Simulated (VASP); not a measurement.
# AlCrBN2 (P4/mmm) in VASP: further runs, part 2 of 2

VASP 6.6.1.

### Step 3. Single point, PBE, collinear spin, ferromagnetic start

This run uses another cell than the first one, of 11.16 Å³/atom.

INCAR

```
PREC = Accurate
ENCUT = 520
EDIFF = 1E-6
ISMEAR = 0
SIGMA = 0.1
LREAL = F
LASPH = T
NELM = 150
ALGO = Normal
ISIF = 2
LWAVE = F
LCHARG = F
ISPIN = 2
MAGMOM = 0 3 0 0 0
LORBIT = 11
LMAXMIX = 4
GGA = PE
NBANDS = 26
```

KPOINTS

```
Automatic mesh
0
Gamma
  6 6 4
```

POSCAR

```
AlCrBN2
1.0
    3.1620714100      0.0000000000      0.0000000000
    0.0000000000      3.1620714100      0.0000000000
    0.0000000000      0.0000000000      5.5807257100
Al Cr B N
1 1 1 2
Direct
    0.0000000000      0.0000000000      0.5000000000
    0.5000000000      0.5000000000      0.5000000000
    0.5000000000      0.5000000000      0.0000000000
    0.5000000000      0.5000000000      0.7657297800
    0.5000000000      0.5000000000      0.2342702200
```

Potentials or basis: VASP PAW PBE potentials, release 64 (Al, Cr_pv, B, N).

Started as:

```
$ cat potpaw_PBE.64/Al/POTCAR potpaw_PBE.64/Cr_pv/POTCAR potpaw_PBE.64/B/POTCAR potpaw_PBE.64/N/POTCAR > POTCAR
$ mpirun -np 1 vasp_std > vasp.out
```

OUTCAR:

```text
PREC = Accurate
   ENCUT = 520
   EDIFF = 1E-6
   ISMEAR = 0
   LREAL = F
   LASPH = T
   NELM = 150
   ISIF = 2
   ISPIN = 2
   LORBIT = 11
   GGA = PE

 ion  position               nearest neighbor table
   1  0.000  0.000  0.500-   2 2.24   2 2.24   2 2.24   2 2.24
   2  0.500  0.500  0.500-   4 1.48   5 1.48   1 2.24   1 2.24   1 2.24   1 2.24
   3  0.500  0.500  0.000-   4 1.31   5 1.31
   4  0.500  0.500  0.766-   3 1.31   2 1.48
   5  0.500  0.500  0.234-   3 1.31   2 1.48

  LATTYP: Found a simple tetragonal cell.
 ALAT       =     3.1620714100
 C/A-ratio  =     1.7648955341

  Lattice vectors:

 A1 = (   3.1620714100,   0.0000000000,   0.0000000000)
 A2 = (   0.0000000000,   3.1620714100,   0.0000000000)
 A3 = (   0.0000000000,   0.0000000000,   5.5807257100)

Analysis of symmetry for initial positions (statically):
=====================================================================
 Subroutine PRICEL returns:
 Original cell was already a primitive cell.

 Routine SETGRP: Setting up the symmetry group for a
[... 1603 lines left out ...]
  -------------------------------------------------------------------------------------
  Total        9.2483377      9.2483377     63.8989307      0.0000000      0.0000000      0.0000000
  in kB      265.5462895    265.5462895   1834.7214916      0.0000000      0.0000000      0.0000000
  external PRESSURE =     788.6046902 kB  Pullay stress =       0.0000000 kB

 VOLUME and BASIS-vectors are now :
 -----------------------------------------------------------------------------
  energy-cutoff  :      520.00
  volume of cell :       55.80
      direct lattice vectors                 reciprocal lattice vectors
     3.162071410  0.000000000  0.000000000     0.316248392  0.000000000  0.000000000
     0.000000000  3.162071410  0.000000000     0.000000000  0.316248392  0.000000000
     0.000000000  0.000000000  5.580725710     0.000000000  0.000000000  0.179188165

 POSITION                                       TOTAL-FORCE (eV/Angst)
 -----------------------------------------------------------------------------------
      0.00000      0.00000      2.79036         0.000000      0.000000      0.000000
      1.58104      1.58104      2.79036         0.000000      0.000000      0.000000
      1.58104      1.58104      0.00000         0.000000      0.000000      0.000000
      1.58104      1.58104      4.27333         0.000000     -0.000000     15.806225
      1.58104      1.58104      1.30740         0.000000      0.000000    -15.806225
 -----------------------------------------------------------------------------------
    total drift:                                0.000000     -0.000000     -0.000000

  FREE ENERGIE OF THE ION-ELECTRON SYSTEM (eV)
  ---------------------------------------------------
  free  energy   TOTEN  =       -30.9575472424 eV

  energy  without entropy=      -30.9520277729  energy(sigma->0) =      -30.95478751

 total charge

# of ion       s       p       d       tot
------------------------------------------
    1        0.524   0.396   0.000   0.920
    2        0.612   7.065   5.307  12.983
    3        0.854   1.527   0.000   2.381
    4        1.322   2.692   0.000   4.014
    5        1.322   2.692   0.000   4.014
--------------------------------------------------
tot          4.633  14.373   5.307  24.313

 magnetization (x)

# of ion       s       p       d       tot
------------------------------------------
    1        0.000   0.000   0.000   0.000
    2       -0.000   0.000   0.000   0.000
    3        0.000   0.000   0.000   0.000
    4       -0.000  -0.000   0.000  -0.000
    5       -0.000  -0.000   0.000  -0.000
--------------------------------------------------
tot         -0.000   0.000   0.000   0.000
```

OSZICAR:

```text
N       E                     dE             d eps       ncg     rms          rms(c)
DAV:   1     0.242813174312E+03    0.24281E+03   -0.14607E+04  3120   0.106E+03
DAV:   2    -0.193185198538E+02   -0.26213E+03   -0.24632E+03  3464   0.314E+02
DAV:   3    -0.359012369435E+02   -0.16583E+02   -0.16349E+02  3804   0.874E+01
DAV:   4    -0.361520797971E+02   -0.25084E+00   -0.25001E+00  3886   0.110E+01
DAV:   5    -0.361566711752E+02   -0.45914E-02   -0.45861E-02  3886   0.146E+00    0.522E+01
DAV:   6    -0.327562122446E+02    0.34005E+01   -0.24234E+01  4018   0.499E+01    0.158E+01
DAV:   7    -0.329603910191E+02   -0.20418E+00   -0.29545E+01  3736   0.573E+01    0.255E+01
DAV:   8    -0.310705185686E+02    0.18899E+01   -0.26307E+00  3844   0.200E+01    0.985E+00
DAV:   9    -0.309639354734E+02    0.10658E+00   -0.35837E-01  3650   0.488E+00    0.335E+00
DAV:  10    -0.309568657146E+02    0.70698E-02   -0.67447E-02  3740   0.277E+00    0.111E+00
DAV:  11    -0.309569221192E+02   -0.56405E-04   -0.22126E-02  3466   0.162E+00    0.545E-01
DAV:  12    -0.309573593650E+02   -0.43725E-03   -0.23012E-03  3392   0.458E-01    0.144E-01
DAV:  13    -0.309574616266E+02   -0.10226E-03   -0.16796E-04  3716   0.871E-02    0.542E-02
DAV:  14    -0.309575234412E+02   -0.61815E-04   -0.38799E-05  3356   0.348E-02    0.272E-02
DAV:  15    -0.309575406815E+02   -0.17240E-04   -0.15456E-05  3444   0.201E-02    0.827E-03
DAV:  16    -0.309575458298E+02   -0.51483E-05   -0.35551E-06  3380   0.850E-03    0.445E-03
DAV:  17    -0.309575470769E+02   -0.12471E-05   -0.97242E-07  3066   0.461E-03    0.183E-03
DAV:  18    -0.309575472424E+02   -0.16544E-06   -0.14104E-07  2394   0.174E-03
   1 F= -.30957547E+02 E0= -.30954788E+02  d E =-.551947E-02  mag=     0.0000
```

It took 2.5 min on 1 thread of Oxide Virtual Turin-like, shared host; peak memory 0.19 GiB.

What came out:

| Item | Value |
| --- | --- |
| Free energy | -30.9575 eV |
| Pressure | 78.9 GPa |
| Largest force | 15.806 eV/Å |
| Band gap on the k mesh | zero (filled and empty bands overlap) |
| Net moment | 0.00 μB per cell |
| Valence electrons inside the program's atomic spheres | Al 0.92; Cr 12.98; B 2.38; N 4.01 |

Forces on the atoms (eV/Å):
```
Al    0.000   0.000   0.000
Cr    0.000   0.000   0.000
B     0.000   0.000   0.000
N     0.000   0.000  15.806
N     0.000   0.000 -15.806
```

Caveat: the cell stands under pressure; forces of over 1 eV/Å act on the atoms, so gaps and moduli don't describe the material at rest. With open d or f shells a metallic result of PBE can be an artefact of self-interaction; +U or a hybrid may open a gap.

### Step 4. Single point, PBE, collinear spin, ferromagnetic start

INCAR

```
SYSTEM = AlCrBN2
ALGO = Normal
EDIFF = 1E-6
ENCUT = 520
GGA = PE
ISIF = 2
ISMEAR = 0
ISPIN = 2
LASPH = .TRUE.
LCHARG = .FALSE.
LMAXMIX = 4
LORBIT = 11
LREAL = .FALSE.
LWAVE = .FALSE.
MAGMOM = 0 3 0 0 0
NBANDS = 26
NELM = 150
PREC = Accurate
SIGMA = 0.1
```

KPOINTS

```
k-points
0
G
  6 6 4
  0 0 0
```

POSCAR

```
AlCrBN2
1.0
    3.5101105361      0.0000000000      0.0000000000
    0.0000000000      3.5101105361      0.0000000000
    0.0000000000      0.0000000000      6.2099142103
Al Cr B N
1 1 1 2
Direct
    0.0000000000      0.0000000000      0.5000000000
    0.5000000000      0.5000000000      0.5000000000
    0.5000000000      0.5000000000      0.0000000000
    0.5000000000      0.5000000000      0.7851630558
    0.5000000000      0.5000000000      0.2148369442
```

Started as:

```
$ cat potpaw_PBE.64/Al/POTCAR potpaw_PBE.64/Cr_pv/POTCAR potpaw_PBE.64/B/POTCAR potpaw_PBE.64/N/POTCAR > POTCAR
$ mpirun -np 1 vasp_std > vasp.out
```

It took 3.3 min on 1 thread of Oxide Virtual Turin-like, shared host; peak memory 0.24 GiB.

It converged, with:

```
Free energy                                           : -36.1935 eV
Pressure                                              : -0.3 GPa
Largest force                                         : 0.020 eV/Å
Net moment                                            : 0.04 μB per cell
Site moments                                          : Al -0.00; Cr +0.04; B +0.01; N -0.01 μB
Valence electrons inside the program's atomic spheres : Al 0.79; Cr 11.23; B 2.24; N 3.80
```

Forces on the atoms (eV/Å):
```
Al   0.000  0.000  0.000
Cr   0.000  0.000  0.000
B    0.000  0.000  0.000
N    0.000  0.000  0.020
N    0.000  0.000 -0.020
```

Stress tensor (GPa, compression positive):
```
-0.22  0.00  0.00
 0.00 -0.22  0.00
 0.00  0.00 -0.42
```

Levels at points of the mesh, in eV from the Fermi level:
Spin up:
```
           k point  band 12  band 13  band 14  band 15  band 16  band 17
(0.00, 0.00, 0.00)    -2.72    -1.24    -0.16     1.91     1.91     2.62
(0.50, 0.00, 0.00)    -2.58    -2.33    -1.01     0.76     1.54     1.95
(0.50, 0.50, 0.00)    -3.61     0.18     0.18     0.79     0.85     1.62
(0.00, 0.00, 0.50)    -1.44    -1.24    -0.16     0.55     0.55     1.60
(0.50, 0.00, 0.50)    -1.19    -1.01    -0.38    -0.28     0.63     0.77
(0.50, 0.50, 0.50)    -3.13    -0.04    -0.04     0.79     0.94     1.49
```
Spin down:
| k point | band 11 | band 12 | band 13 | band 14 | band 15 | band 16 | band 17 | band 18 |
| --- | --- | --- | --- | --- | --- | --- | --- | --- |
| (0.00, 0.00, 0.00) | -2.70 | -2.70 | -1.22 | -0.13 | 1.94 | 1.94 | 2.62 | 2.93 |
| (0.50, 0.00, 0.00) | -2.91 | -2.56 | -2.33 | -0.99 | 0.79 | 1.58 | 1.98 | 4.84 |
| (0.50, 0.50, 0.00) | -3.60 | -3.60 | 0.18 | 0.18 | 0.82 | 0.87 | 1.66 | 1.66 |
| (0.00, 0.00, 0.50) | -1.44 | -1.44 | -1.22 | -0.13 | 0.60 | 0.60 | 1.60 | 4.70 |
| (0.50, 0.00, 0.50) | -3.03 | -1.20 | -0.99 | -0.39 | -0.23 | 0.69 | 0.81 | 4.41 |
| (0.50, 0.50, 0.50) | -3.14 | -3.14 | 0.01 | 0.01 | 0.82 | 0.96 | 1.49 | 1.49 |

### Step 5. Relaxation of cell and atoms, PBE

INCAR

```
PREC     = Accurate       # precision mode
ENCUT    = 600            # plane-wave cutoff, eV
EDIFF    = 1E-6           # SCF threshold, eV
ISMEAR   = 0              # smearing method
SIGMA    = 0.1            # smearing width, eV
LREAL    = F              # projectors in reciprocal space
LASPH    = T              # aspherical terms in the spheres
NELM     = 100            # most SCF steps
ALGO     = Normal         # electronic algorithm
ISIF     = 3              # what is computed and relaxed
LWAVE    = F              # write WAVECAR
LCHARG   = F              # write CHGCAR
GGA      = PE             # functional
IBRION   = 2              # ionic algorithm
NSW      = 100            # ionic steps
EDIFFG   = -0.01          # ionic threshold
```

KPOINTS

```
Automatic mesh
0
Gamma
  10 10 6
```

POSCAR is that of step 4.

Started as:

```
$ cat potpaw_PBE.64/Al/POTCAR potpaw_PBE.64/Cr_pv/POTCAR potpaw_PBE.64/B/POTCAR potpaw_PBE.64/N/POTCAR > POTCAR
$ mpirun -np 1 vasp_std > vasp.out
```

Run time: 16 min. Hardware: 1 thread of Oxide Virtual Turin-like, shared host; peak memory 0.28 GiB.

The run converged. Its results:

| Item | Value |
| --- | --- |
| Free energy | -36.2131 eV |
| Relaxed volume | 15.24 Å³/atom |
| Relaxed cell | a = 3.505 Å, b = 3.505 Å, c = 6.206 Å, α = 90.00°, β = 90.00°, γ = 90.00° |
| Space group after relaxing (to 0.1 Å) | P4/mmm (No. 123) |
| Energy gained by relaxing | 0.1 meV/atom |
| Ionic steps | 9 |
| Pressure after relaxing | 0.0 GPa |
| Largest force after relaxing | 0.005 eV/Å |
| Band gap on the k mesh | zero (bands 14 and 15 overlap by 0.45 eV) |

Forces on the atoms (eV/Å):
```
Al   0.000  0.000  0.000
Cr   0.000  0.000  0.000
B    0.000  0.000  0.000
N    0.000  0.000  0.005
N    0.000  0.000 -0.005
```

The path:
```
step  energy change (eV)  largest force (eV/Å)  pressure (GPa)  volume (Å³)
   1              0.0000                0.0387           -0.37        76.51
   2              0.0010                0.1651            0.65        76.12
   3             -0.0002                0.0160           -0.14        76.40
   4             -0.0002                0.0208           -0.08        76.40
   5             -0.0002                0.0193           -0.07        76.40
   6             -0.0003                0.0116            0.01        76.25
   7             -0.0003                0.0186            0.04        76.22
   8             -0.0002                0.0249           -0.09        76.21
   9             -0.0003                0.0045           -0.02        76.22
```

Final structure:
```cif
data_structure
_symmetry_space_group_name_H-M 'P 1'
_symmetry_Int_Tables_number 1
_cell_length_a 3.5045
_cell_length_b 3.5045
_cell_length_c 6.2057
_cell_angle_alpha 90.000
_cell_angle_beta 90.000
_cell_angle_gamma 90.000
_cell_volume 76.22
loop_
_atom_site_label
_atom_site_type_symbol
_atom_site_fract_x
_atom_site_fract_y
_atom_site_fract_z
_atom_site_occupancy
Al1 Al 0.00000 0.00000 0.50000 1
Cr1 Cr 0.50000 0.50000 0.50000 1
B1 B 0.50000 0.50000 0.00000 1
N1 N 0.50000 0.50000 0.78520 1
N2 N 0.50000 0.50000 0.21480 1
```

Levels at points of the mesh, in eV from the Fermi level:
| k point | band 12 | band 13 | band 14 | band 15 | band 16 | band 17 |
| --- | --- | --- | --- | --- | --- | --- |
| (0.00, 0.00, 0.00) | -2.74 | -1.25 | -0.16 | 1.91 | 1.91 | 2.62 |
| (0.50, 0.00, 0.00) | -2.59 | -2.34 | -1.01 | 0.77 | 1.55 | 1.95 |
| (0.50, 0.50, 0.00) | -3.63 | 0.17 | 0.17 | 0.80 | 0.86 | 1.62 |
| (0.00, 0.00, 0.50) | -1.47 | -1.25 | -0.16 | 0.56 | 0.56 | 1.59 |
| (0.50, 0.00, 0.50) | -1.22 | -1.01 | -0.40 | -0.28 | 0.65 | 0.79 |
| (0.50, 0.50, 0.50) | -3.16 | -0.03 | -0.03 | 0.80 | 0.95 | 1.48 |

Caveat: the run has no spin polarisation.

### Step 6. Relaxation of cell and atoms, PBE, collinear spin, ferromagnetic start

This run uses another cell than the first one, of 11.16 Å³/atom.

INCAR

```
SYSTEM = AlCrBN2
PREC = Accurate
ENCUT = 600
EDIFF = 1E-6
ISMEAR = 0
SIGMA = 0.1
LREAL = .False.
LASPH = .True.
NELM = 150
ALGO = Normal
ISIF = 3
LWAVE = .False.
LCHARG = .False.
ISPIN = 2
MAGMOM = 0 3 0 0 0
LORBIT = 11
LMAXMIX = 4
GGA = PE
IBRION = 2
NSW = 90
EDIFFG = -0.04
```

KPOINTS

```
Automatic mesh
0
Gamma
  6 6 4
  0 0 0
```

POSCAR

```
AlCrBN2
1.0
    3.1620714100      0.0000000000      0.0000000000
    0.0000000000      3.1620714100      0.0000000000
    0.0000000000      0.0000000000      5.5807257100
Al Cr B N
1 1 1 2
Direct
    0.0000000000      0.0000000000      0.5000000000
    0.5000000000      0.5000000000      0.5000000000
    0.5000000000      0.5000000000      0.0000000000
    0.5000000000      0.5000000000      0.7657297800
    0.5000000000      0.5000000000      0.2342702200
```

Potentials or basis: VASP PAW PBE potentials, release 64 (Al, Cr_pv, B, N).

Started as:

```
$ cat potpaw_PBE.64/Al/POTCAR potpaw_PBE.64/Cr_pv/POTCAR potpaw_PBE.64/B/POTCAR potpaw_PBE.64/N/POTCAR > POTCAR
$ mpirun -np 1 vasp_std > vasp.out
```

OUTCAR:

```text
SYSTEM = AlCrBN2
   PREC = Accurate
   ENCUT = 600
   EDIFF = 1E-6
   ISMEAR = 0
   LREAL = .False.
   LASPH = .True.
   NELM = 150
   ISIF = 3
   ISPIN = 2
   LORBIT = 11
   GGA = PE
   IBRION = 2
   NSW = 90
   EDIFFG = -0.04

 ion  position               nearest neighbor table
   1  0.000  0.000  0.500-   2 2.24   2 2.24   2 2.24   2 2.24
   2  0.500  0.500  0.500-   4 1.48   5 1.48   1 2.24   1 2.24   1 2.24   1 2.24
   3  0.500  0.500  0.000-   4 1.31   5 1.31
   4  0.500  0.500  0.766-   3 1.31   2 1.48
   5  0.500  0.500  0.234-   3 1.31   2 1.48

  LATTYP: Found a simple tetragonal cell.
 ALAT       =     3.1620714100
 C/A-ratio  =     1.7648955341

  Lattice vectors:

 A1 = (   3.1620714100,   0.0000000000,   0.0000000000)
 A2 = (   0.0000000000,   3.1620714100,   0.0000000000)
 A3 = (   0.0000000000,   0.0000000000,   5.5807257100)
[... 3756 lines left out ...]

 number of electron      28.0000006 magnetization      -0.0000136

 Free energy of the ion-electron system (eV)
  ---------------------------------------------------
  ext. energy  EPLUGINS =         0.00000000
  ---------------------------------------------------
  free energy    TOTEN  =       -36.18128344 eV

  energy without entropy =      -36.17084229  energy(sigma->0) =      -36.17606287

 E-fermi :   3.1640     XC(G=0):  -9.1904

 val. band max:        3.1557021364   @ k =   0.3333   0.1667   0.5000
 cond. band min:       3.2079011808   @ k =   0.3333   0.3333   0.5000
 fundamental gap:      0.0521990444
 Fermi energy:         3.1639670642
[... 1142 lines left out ...]
  FREE ENERGIE OF THE ION-ELECTRON SYSTEM (eV)
  ---------------------------------------------------
  free  energy   TOTEN  =       -36.1812834423 eV

  energy  without entropy=      -36.1708422943  energy(sigma->0) =      -36.17606287

 reached required accuracy - stopping structural energy minimisation

 total charge

# of ion       s       p       d       tot
------------------------------------------
    1        0.500   0.296   0.000   0.795
    2        0.427   6.471   4.349  11.247
    3        0.806   1.440   0.000   2.246
    4        1.274   2.529   0.000   3.803
    5        1.274   2.529   0.000   3.803
--------------------------------------------------
tot          4.280  13.266   4.349  21.894

 magnetization (x)

# of ion       s       p       d       tot
------------------------------------------
    1        0.000   0.000   0.000   0.000
    2       -0.000  -0.000  -0.000  -0.000
    3       -0.000  -0.000   0.000  -0.000
    4        0.000   0.000   0.000   0.000
    5        0.000   0.000   0.000   0.000
--------------------------------------------------
tot          0.000   0.000  -0.000  -0.000
```

CONTCAR:

```text
AlCrBN2
   1.00000000000000
     3.4985408892391243    0.0000000000000000    0.0000000000000000
     0.0000000000000000    3.4985408892391243   -0.0000000000000000
     0.0000000000000000   -0.0000000000000000    6.2058272561798171
  Al              Cr              B               N
     1     1     1     2
Direct
     0.0000000000000000    0.0000000000000000    0.5000000000000000
     0.5000000000000000    0.5000000000000000    0.5000000000000000
     0.5000000000000000    0.5000000000000000    0.0000000000000000
     0.5000000000000000    0.5000000000000000    0.7852158593732693
     0.5000000000000000    0.5000000000000000    0.2147841406267304

  0.00000000E+00  0.00000000E+00  0.00000000E+00
  0.00000000E+00  0.00000000E+00  0.00000000E+00
  0.00000000E+00  0.00000000E+00  0.00000000E+00
  0.00000000E+00  0.00000000E+00  0.00000000E+00
  0.00000000E+00  0.00000000E+00  0.00000000E+00
```

Run time: 42 min. Hardware: 1 thread of Oxide Virtual Turin-like, shared host; peak memory 0.25 GiB.

What came out:

```
Free energy                                           : -36.1813 eV
Relaxed volume                                        : 15.19 Å³/atom
Relaxed cell                                          : a = 3.499 Å, b = 3.499 Å, c = 6.206 Å, α = 90.00°, β = 90.00°, γ = 90.00°
Space group after relaxing (to 0.1 Å)                 : P4/mmm (No. 123)
Pressure after relaxing                               : 0.1 GPa
Largest force after relaxing                          : 0.025 eV/Å
Band gap on the k mesh                                : zero (filled and empty bands overlap)
Net moment                                            : 0.00 μB per cell
Valence electrons inside the program's atomic spheres : Al 0.80; Cr 11.25; B 2.25; N 3.80
```

Forces on the atoms (eV/Å):
```
Al   0.000  0.000  0.000
Cr   0.000  0.000  0.000
B    0.000  0.000  0.000
N    0.000  0.000 -0.025
N    0.000  0.000  0.025
```

Final structure:
```cif
data_structure
_symmetry_space_group_name_H-M 'P 1'
_symmetry_Int_Tables_number 1
_cell_length_a 3.4985
_cell_length_b 3.4985
_cell_length_c 6.2058
_cell_angle_alpha 90.000
_cell_angle_beta 90.000
_cell_angle_gamma 90.000
_cell_volume 75.96
loop_
_atom_site_label
_atom_site_type_symbol
_atom_site_fract_x
_atom_site_fract_y
_atom_site_fract_z
_atom_site_occupancy
Al1 Al 0.00000 0.00000 0.50000 1
Cr1 Cr 0.50000 0.50000 0.50000 1
B1 B 0.50000 0.50000 0.00000 1
N1 N 0.50000 0.50000 0.78522 1
N2 N 0.50000 0.50000 0.21478 1
```

Caveat: the volume moved by over 15 % at a fixed basis, so the end points are rough. With open d or f shells a metallic result of PBE can be an artefact of self-interaction; +U or a hybrid may open a gap.
